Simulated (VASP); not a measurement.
Input of a VASP 6.6.1 run:

INCAR

```
PREC     = Accurate       # precision mode
ENCUT    = 500            # plane-wave cutoff, eV
EDIFF    = 1E-6           # SCF threshold, eV
ISMEAR   = 0              # smearing method
SIGMA    = 0.05           # smearing width, eV
LREAL    = False          # projectors in reciprocal space
LASPH    = True           # aspherical terms in the spheres
NELM     = 120            # most SCF steps
ALGO     = Normal         # electronic algorithm
ISIF     = 2              # what is computed and relaxed
LWAVE    = False          # write WAVECAR
LCHARG   = True           # write CHGCAR
GGA      = PE             # functional
LELF     = True           # ELF
LVHAR    = True         
NBANDS   = 10             # bands
GGA_COMPAT= False
```

File KPOINTS:

```
regular mesh
0
Gamma
  16 16 16
```

POSCAR

```
Ir
1.0
    0.0000000000      1.9200010851      1.9200010851
    1.9200010851      0.0000000000      1.9200010851
    1.9200010851      1.9200010851      0.0000000000
Ir
1
Direct
    0.0000000000      0.0000000000      0.0000000000
```

Potentials or basis: VASP PAW PBE potentials, release 64 (Ir).

Command:

```console
$ cat potpaw_PBE.64/Ir/POTCAR > POTCAR
$ mpirun -np 1 vasp_std > vasp.out
```

Problem. What does it give for the band gap on the k mesh?

Solution. Zero (an odd number of electrons rules out a gap without spin polarisation).

Problem. Estimate the pressure.

Solution. 9.6 GPa.

Caveat: the cell stands under pressure; spin-orbit coupling is left out, which moves the levels of the heavy elements.

Cost: the PBE single point behind this needed 21 s of wall time on one MPI rank of Intel Xeon 8481C. The host was shared, so the time is rough.
